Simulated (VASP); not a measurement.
Here is a VASP 6.6.1 calculation.

File INCAR:

```
SYSTEM = RuF2
PREC = Accurate
ENCUT = 520
EDIFF = 1E-7
ISMEAR = 0
SIGMA = 0.01
LREAL = .False.
LASPH = .True.
NELM = 100
ALGO = Normal
ISIF = 2
LWAVE = .False.
LCHARG = .True.
LDIPOL = .True.
IDIPOL = 3
DIPOL = 0.5 0.5 0.317
GGA = PE
LELF = .True.
LVHAR = .True.
LVACPOTAV = .True.
NBANDS = 21
```

The input KPOINTS:

```
regular mesh
0
Gamma
  12 12 1
  0 0 0
```

POSCAR

```
RuF2
1.0
    3.2271038191      0.0000000000      0.0000000000
   -1.6135519096      2.7947538880      0.0000000000
    0.0000000000      0.0000000000     28.4175832864
Ru F
1 2
Direct
    0.0000000000      0.0000000000      0.3167053267
    0.3333333333      0.6666666667      0.3516367207
    0.6666666667      0.3333333333      0.2817739328
```

Potentials or basis: VASP PAW PBE potentials, release 64 (Ru_pv, F).

Launch:

```bash
$ cat potpaw_PBE.64/Ru_pv/POTCAR potpaw_PBE.64/F/POTCAR > POTCAR
$ mpirun -np 1 vasp_std > vasp.out
```

Task: Predict the largest force.

Result: 0.183 eV/Å.

Task: What does it give for the band gap on the k mesh?

Result: 0.87 eV (least direct gap 1.06 eV).

Task: Estimate the ionisation potential of the upper face.

Result: 5.05 eV.

Forces in eV/Å, atoms in the order of the input:
```
Ru   0.000  0.000  0.000
F    0.000  0.000  0.183
F    0.000  0.000 -0.183
```

Run time: a run of the PBE single point behind this (3 atoms in its input) needed 77 s on one MPI rank of Intel Xeon 6975P-C (Granite Rapids). The host was shared with other jobs.
